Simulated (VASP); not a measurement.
## Zr: single point with PBEsol+D4

Zr, a slab with vacuum:

```
Zr
1.0
     3.18543    0.00000    0.00000
    -1.59271    2.75866    0.00000
     0.00000    0.00000   33.19128
Zr
3
Cartesian
  0.0000 1.8391 11.0000
  1.5927 0.9196 13.3867
  0.0000 1.8391 15.9944
```

```
Program             : VASP 6.6.1
Task                : single point
Functional          : PBEsol
Dispersion          : D4
Potentials or basis : VASP PAW PBE potentials, release 64 (Zr_sv)
Cutoff              : 400 eV
k mesh              : 12 × 12 × 1
Occupations         : methfessel-paxton, width 0.1 eV
Spin                : no spin polarisation
```

- Largest force: 0.627 eV/Å
- Band gap on the k mesh: zero (bands 18 and 19 overlap by 1.08 eV)
- Dispersion energy per atom: -0.078 eV

Forces on the atoms (eV/Å):
```
Zr   0.000  0.000 -0.215
Zr   0.000  0.000  0.627
Zr   0.000  0.000 -0.412
```

Levels at points of the mesh, in eV from the Fermi level:
| k point | band 16 | band 17 | band 18 | band 19 | band 20 | band 21 |
| --- | --- | --- | --- | --- | --- | --- |
| (0.00, 0.00, 0.00) | -0.08 | 0.07 | 0.81 | 0.90 | 0.90 | 1.02 |
| (0.50, 0.00, 0.00) | -1.42 | -0.92 | 0.03 | 1.13 | 1.21 | 1.58 |

Wall time 3.3 min on 1 thread of Intel(R) Xeon(R) Processor (Emerald Rapids), on a shared host, peak memory 0.34 GiB.

Caveat: the PAW data sets were made with another functional, which shifts forces and pressure a little.
